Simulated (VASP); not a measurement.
Write the native input for VASP 6.6.1 that does the following.

```yaml
Task: single point
Functional: PBE
Potentials_or_basis: VASP PAW PBE potentials, release 64 (Sc_sv)
Cutoff: 500 eV
k_mesh: 19 × 19 × 19
Occupations: fermi-dirac, width 0.1 eV
Spin: no spin polarisation
Dipole_correction: no
Further_INCAR_settings: ALGO = Normal; EDIFF = 1e-06; NBANDS = 12
```

The structure of Sc lies in POSCAR:

```
Sc
1.0
    0.0000000000      1.7174523930      1.7174523930
    1.7174523930      0.0000000000      1.7174523930
    1.7174523930      1.7174523930      0.0000000000
Sc
1
Direct
    0.0000000000      0.0000000000      0.0000000000
```

This isn't the form of Sc at room conditions, which is hcp.

The input as run:

INCAR

```
  PREC = Accurate
  ENCUT = 500
  EDIFF = 1E-6
  ISMEAR = -1
  SIGMA = 0.1
  LREAL = False
  LASPH = True
  NELM = 120
  ALGO = Normal
  ISIF = 2
  LWAVE = False
  LCHARG = False
  GGA = PE
  NBANDS = 12
  GGA_COMPAT = False
```

KPOINTS

```
regular mesh
0
Gamma
  19 19 19
```

Potentials or basis: VASP PAW PBE potentials, release 64 (Sc_sv).

Run with:

```sh
$ cat potpaw_PBE.64/Sc_sv/POTCAR > POTCAR
$ mpirun -np 1 vasp_std > vasp.out
```

Results of the run:

The pressure is 162.3 GPa and the band gap on the k mesh is zero (an odd number of electrons rules out a gap without spin polarisation).

Caveat: the cell stands under pressure.

It took 33 s on 1 thread of Intel Xeon 8259CL (shared host), peak memory 0.11 GiB.
